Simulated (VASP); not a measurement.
# BP (F-43m) in VASP: further runs

The runs below take BP through single point, relaxation of cell and atoms, with PBE.

Everything below comes from runs of VASP 6.6.1. Logs are shortened: lines on timing, memory, paths and dates and some standing lists are left out, and cuts for length are marked.

## Step 1: The cell of the first run

It takes space group F-43m (No. 216, cubic). The conventional cell has a = 4.695 Å, b = 4.695 Å, c = 4.695 Å, α = 90.00°, β = 90.00°, γ = 90.00°. Within 2.7 Å of B (site symmetry -43m) lie 4 P at 2.03 Å. Within 2.7 Å of P (site symmetry -43m) lie 4 B at 2.03 Å.

## Step 2: Single point, PBE (volume scaled by 1.10)

The input, INCAR:

```
SYSTEM = BP
PREC = Accurate
ENCUT = 520
EDIFF = 1E-7
ISMEAR = 0
SIGMA = 0.02
LREAL = .False.
LASPH = .True.
NELM = 80
ALGO = Normal
ISIF = 2
LWAVE = .False.
LCHARG = .True.
GGA = PE
LELF = .True.
LVHAR = .True.
NBANDS = 11
```

The input, KPOINTS:

```
regular mesh
0
Gamma
  10 10 10
  0 0 0
```

The input, POSCAR:

```
BP
1.0
    0.0000000000      2.3475618988      2.3475618988
    2.3475618988      0.0000000000      2.3475618988
    2.3475618988      2.3475618988      0.0000000000
B P
1 1
Direct
    0.0000000000      0.0000000000      0.0000000000
    0.2500000000      0.2500000000      0.2500000000
```

Potentials or basis: VASP PAW PBE potentials, release 64 (B, P).

On the command line:

```
$ cat potpaw_PBE.64/B/POTCAR potpaw_PBE.64/P/POTCAR > POTCAR
$ mpirun -np 1 vasp_std > vasp.out
```

OUTCAR:

```text
SYSTEM = BP
   PREC = Accurate
   ENCUT = 520
   EDIFF = 1E-7
   ISMEAR = 0
   LREAL = .False.
   LASPH = .True.
   NELM = 80
   ISIF = 2
   GGA = PE

 ion  position               nearest neighbor table
   1  0.000  0.000  0.000-   2 2.03   2 2.03   2 2.03   2 2.03
   2  0.250  0.250  0.250-   1 2.03   1 2.03   1 2.03   1 2.03

  LATTYP: Found a face centered cubic cell.
 ALAT       =     4.6951237976

  Lattice vectors:

 A1 = (   0.0000000000,   2.3475618988,   2.3475618988)
 A2 = (   2.3475618988,   0.0000000000,   2.3475618988)
 A3 = (   2.3475618988,   2.3475618988,   0.0000000000)

Analysis of symmetry for initial positions (statically):
=====================================================================
 Subroutine PRICEL returns:
 Original cell was already a primitive cell.

 Routine SETGRP: Setting up the symmetry group for a
 face centered cubic supercell.

 Subroutine GETGRP returns: Found 24 space group operations
 (whereof 24 operations were pure point group operations)
 out of a pool of 48 trial point group operations.

The static configuration has the point symmetry T_d .

Analysis of symmetry for dynamics (positions and initial velocities):
=====================================================================
 Subroutine PRICEL returns:
 Original cell was already a primitive cell.

 Routine SETGRP: Setting up the symmetry group for a
 face centered cubic supercell.

 Subroutine GETGRP returns: Found 24 space group operations
 (whereof 24 operations were pure point group operations)
 out of a pool of 48 trial point group operations.

The dynamic configuration has the point symmetry T_d .

 Subroutine INISYM returns: Found 24 space group operations
 (whereof 24 operations are pure point group operations),
 and found     1 'primitive' translations

----------------------------------------------------------------------------------------

                                     Primitive cell

  volume of cell :      25.8750

  direct lattice vectors                    reciprocal lattice vectors
     0.000000000  2.347561899  2.347561899    -0.212986929  0.212986929  0.212986929
     2.347561899  0.000000000  2.347561899     0.212986929 -0.212986929  0.212986929
     2.347561899  2.347561899  0.000000000     0.212986929  0.212986929 -0.212986929

  length of vectors
     3.319953876  3.319953876  3.319953876     0.368904183  0.368904183  0.368904183

  position of ions in fractional coordinates (direct lattice)
     0.000000000  0.000000000  0.000000000
     0.250000000  0.250000000  0.250000000

  ion indices of the primitive-cell ions
   primitive index   ion index
                 1           1
                 2           2

----------------------------------------------------------------------------------------

 KPOINTS: regular mesh

Automatic generation of k-mesh.
 Grid dimensions read from file:
 generate k-points for:   10   10   10

 Generating k-lattice:

  Cartesian coordinates                     Fractional coordinates (reciprocal lattice)
    -0.021298693  0.021298693  0.021298693     0.100000000  0.000000000  0.000000000
     0.021298693 -0.021298693  0.021298693     0.000000000  0.100000000  0.000000000
     0.021298693  0.021298693 -0.021298693     0.000000000  0.000000000  0.100000000

  Length of vectors
     0.036890418  0.036890418  0.036890418

  Shift w.r.t. Gamma in fractional coordinates (k-lattice)
     0.000000000  0.000000000  0.000000000

 Subroutine IBZKPT returns following result:
 ===========================================

 Found     47 irreducible k-points:

 Following reciprocal coordinates:
            Coordinates               Weight
  0.000000  0.000000  0.000000      1.000000
  0.100000  0.000000  0.000000      8.000000
  0.200000  0.000000  0.000000      8.000000
  0.300000  0.000000  0.000000      8.000000
  0.400000  0.000000  0.000000      8.000000
  0.500000  0.000000  0.000000      4.000000
[... 16 lines left out ...]
  0.300000  0.300000  0.000000      6.000000
  0.400000  0.300000  0.000000     24.000000
 [... further k-points ...]
   k-points           NKPTS =     47   k-points in BZ     NKDIM =     47   number of bands    NBANDS=     11
   number of dos      NEDOS =    301   number of ions     NIONS =      2
   total plane-waves  NPLWV =  21952
   dimension x,y,z NGX =    28 NGY =   28 NGZ =   28
   dimension x,y,z NGXF=    56 NGYF=   56 NGZF=   56
   ions per type =               1   1
   NGX,Y,Z   is equivalent  to a cutoff of  14.02, 14.02, 14.02 a.u.
   NGXF,Y,Z  is equivalent  to a cutoff of  28.04, 28.04, 28.04 a.u.
 SYSTEM =  BP
   PREC   = accura    normal or accurate (medium, high low for compatibility)
   ISTART =      0    job   : 0-new  1-cont  2-samecut
   ICHARG =      2    charge: 1-file 2-atom 10-const
   ISPIN  =      1    spin polarized calculation?
   LNONCOLLINEAR =      F non collinear calculations
   LSORBIT =      F    spin-orbit coupling
   LASPH  =      T    aspherical Exc in radial PAW
   ENCUT  =  520.0 eV  38.22 Ry    6.18 a.u.   6.17  6.17  6.17*2*pi/ulx,y,z
   NELM   =     80;   NELMIN=  2; NELMDL= -5     # of ELM steps
   EDIFF  = 0.1E-06   stopping-criterion for ELM
   LREAL  =      F    real-space projection
   EDIFFG = 0.1E-05   stopping-criterion for IOM
   NSW    =      0    number of steps for IOM
   IBRION =     -1    ionic relax: 0-MD 1-quasi-New 2-CG
   NFREE  =      0    steps in history (QN), initial steepest desc. (CG)
   ISIF   =      2    stress and relaxation
   ISYM   =      2    0-nonsym 1-usesym 2-fastsym
   POTIM  = 0.5000    time-step for ionic-motion
   TEBEG  =    0.0;   TEEND  =   0.0 temperature during run
   PSTRESS=    0.0 pullay stress
   NELECT =       8.0000    total number of electrons
   NUPDOWN=      -1.0000    fix difference up-down
   EMIN   =  10.00;   EMAX   =-10.00  energy-range for DOS
   EFERMI =   0.00;   METHOD = LEGACY
   ISMEAR =     0;   SIGMA  =   0.02  broadening in eV -4-tet -1-fermi 0-gaus
   EFERMI_NEDOS =   21; number of points for ismear=-14 and -15
   IALGO  =     38    algorithm
   IMIX   =      4    mixing-type and parameters
     AMIX     =   0.40;   BMIX     =  1.00
     AMIX_MAG =   1.60;   BMIX_MAG =  1.00
  volume/ion in A,a.u.               =      12.94        87.31
  Fermi-wavevector in a.u.,A,eV,Ry     =   1.106992  2.091911 16.673002  1.225431
  Thomas-Fermi vector in A             =   2.243500
   LORBIT       =      0    0 simple, 1 ext, 2 COOP (PROOUT), +10 PAW based schemes
   GGA     = PE    functional components
   LHFCALC =     F    Hartree Fock is set to
   AEXX    =    0.0000 exact exchange contribution
   IVDW    =     0    specifies the selected vdW correction
   LEPSILON=     F    determine dielectric tensor
   LRPA    =     F    only Hartree local field effects (RPA)
 non-spin polarized calculation
 Gauss-broadening in eV      SIGMA  =   0.02
  energy-cutoff  :      520.00
  volume of cell :       25.88
 maximum number of plane-waves:       725
 NGX is ok and might be reduce to    28
   NGX = 13   NGY = 13   NGZ = 13

 number of electron       8.0000001 magnetization

 Free energy of the ion-electron system (eV)
  ---------------------------------------------------
  ext. energy  EPLUGINS =         0.00000000
  ---------------------------------------------------
  free energy    TOTEN  =       -12.82742562 eV

  energy without entropy =      -12.82742562  energy(sigma->0) =      -12.82742562

 E-fermi :   6.3468     XC(G=0): -10.4722

 val. band max:        6.2658223276   @ k =   0.0000   0.0000   0.0000
 cond. band min:       7.6386962641   @ k =   0.4000   0.4000   0.0000
 fundamental gap:      1.3728739365
 Fermi energy:         6.3467937450

 k-point     1 :       0.0000    0.0000    0.0000
  band No.  band energies     occupation
      1      -8.3118      2.00000
      2       6.2658      2.00000
      3       6.2658      2.00000
      4       6.2658      2.00000
      5       9.5349      0.00000
      6       9.5349      0.00000
      7       9.5349      0.00000
      8      12.1399      0.00000
      9      17.1339      0.00000
     10      18.1173      0.00000
     11      18.1173      0.00000

 k-point     2 :       0.1000    0.0000    0.0000
  band No.  band energies     occupation
      1      -8.1466      2.00000
      2       5.0312      2.00000
      3       5.9987      2.00000
      4       5.9987      2.00000
      5       9.8586      0.00000
      6       9.9054      0.00000
      7       9.9054      0.00000
      8      12.7698      0.00000
      9      17.4960      0.00000
     10      17.4960      0.00000
     11      17.6527      0.00000

 k-point     3 :       0.2000    0.0000    0.0000
  band No.  band energies     occupation
      1      -7.6587      2.00000
      2       2.8370      2.00000
      3       5.4840      2.00000
      4       5.4840      2.00000
      5       9.8683      0.00000
      6      10.5823      0.00000
      7      10.5823      0.00000
      8      14.2055      0.00000
      9      16.9334      0.00000
     10      16.9334      0.00000
     11      18.4843      0.00000

 k-point     4 :       0.3000    0.0000    0.0000
  band No.  band energies     occupation
      1      -6.8815      2.00000
      2       0.6513      2.00000
      3       5.0279      2.00000
      4       5.0279      2.00000
      5       9.6759      0.00000
      6      10.9523      0.00000
      7      10.9523      0.00000
      8      15.4805      0.00000
      9      17.4057      0.00000
     10      17.4057      0.00000
     11      18.6367      0.00000

 k-point     5 :       0.4000    0.0000    0.0000
  band No.  band energies     occupation
      1      -5.9367      2.00000
      2      -1.1847      2.00000
      3       4.7364      2.00000
      4       4.7364      2.00000
      5       9.5167      0.00000
      6      10.9563      0.00000
      7      10.9563      0.00000
      8      15.9862      0.00000
      9      18.8986      0.00000
     10      18.8986      0.00000
     11      19.3701      0.00000
[... 211 lines left out ...]
 k-point    21 :      -0.3000    0.2000    0.0000
  band No.  band energies     occupation
      1      -5.7244      2.00000
      2      -0.2942      2.00000
      3       1.9874      2.00000
      4       4.5024      2.00000
      5      10.0148      0.00000
      6      12.1120      0.00000
      7      12.6696      0.00000
      8      14.8702      0.00000
      9      16.4576      0.00000
     10      18.2625      0.00000
     11      22.1571      0.00000

 k-point    22 :      -0.2000    0.2000    0.0000
  band No.  band energies     occupation
      1      -6.6155      2.00000
      2       1.2519      2.00000
      3       2.4857      2.00000
      4       5.1122      2.00000
      5      10.4651      0.00000
      6      11.3252      0.00000
      7      12.2245      0.00000
      8      13.9152      0.00000
      9      15.6952      0.00000
     10      19.1605      0.00000
     11      20.8154      0.00000

 k-point    23 :       0.3000    0.3000    0.0000
  band No.  band energies     occupation
      1      -6.3805      2.00000
      2       1.5355      2.00000
      3       3.3399      2.00000
      4       3.3399      2.00000
      5       7.8698      0.00000
      6      10.1918      0.00000
      7      14.5130      0.00000
      8      14.5130      0.00000
      9      18.0598      0.00000
     10      20.2119      0.00000
     11      21.6023      0.00000

 k-point    24 :       0.4000    0.3000    0.0000
  band No.  band energies     occupation
      1      -5.6379      2.00000
      2       0.3260      2.00000
      3       2.5927      2.00000
      4       3.0671      2.00000
      5       8.1529      0.00000
      6       9.9019      0.00000
      7      15.0216      0.00000
      8      15.1234      0.00000
      9      19.1143      0.00000
     10      20.9735      0.00000
     11      21.9581      0.00000

 [... further k-points ...]
[... 5 lines left out ...]
  --------------------------------------------------------------------------------------
  -------------------------------------------------------------------------------------
  Total       -2.0991934     -2.0991934     -2.0991934      0.0000000     -0.0000000      0.0000000
  in kB     -129.9815999   -129.9815999   -129.9815999      0.0000000     -0.0000000      0.0000000
  external PRESSURE =    -129.9815999 kB  Pullay stress =       0.0000000 kB

 VOLUME and BASIS-vectors are now :
 -----------------------------------------------------------------------------
  energy-cutoff  :      520.00
  volume of cell :       25.88
      direct lattice vectors                 reciprocal lattice vectors
     0.000000000  2.347561899  2.347561899    -0.212986929  0.212986929  0.212986929
     2.347561899  0.000000000  2.347561899     0.212986929 -0.212986929  0.212986929
     2.347561899  2.347561899  0.000000000     0.212986929  0.212986929 -0.212986929

 POSITION                                       TOTAL-FORCE (eV/Angst)
 -----------------------------------------------------------------------------------
      0.00000      0.00000      0.00000         0.000000      0.000000      0.000000
      1.17378      1.17378      1.17378        -0.000000     -0.000000     -0.000000
 -----------------------------------------------------------------------------------
    total drift:                                0.000000      0.000000      0.000000

  FREE ENERGIE OF THE ION-ELECTRON SYSTEM (eV)
  ---------------------------------------------------
  free  energy   TOTEN  =       -12.8274256151 eV

  energy  without entropy=      -12.8274256151  energy(sigma->0) =      -12.82742562
```

Run time: 20 s. Hardware: 1 thread of Intel Xeon Platinum 8375C at 2.90GHz (Ice Lake), shared host; peak memory 0.15 GiB.

What came out:

```yaml
Free_energy: -12.8274 eV
Pressure: -13.0 GPa
Band_gap_on_the_k_mesh: 1.37 eV, indirect (least direct gap 3.27 eV)
```

Levels at points of the mesh, in eV from the valence-band top:
```tsv
k point	band 2	band 3	band 4	band 5	band 6	band 7
(0.00, 0.00, 0.00)	0.00	0.00	0.00	3.27	3.27	3.27
(0.50, 0.00, 0.00)	-8.33	-1.63	-1.63	3.19	4.64	4.64
(0.50, 0.50, 0.00)	-8.07	-3.75	-3.75	1.52	1.76	11.19
```

(Part 1 of 2 ends here.)
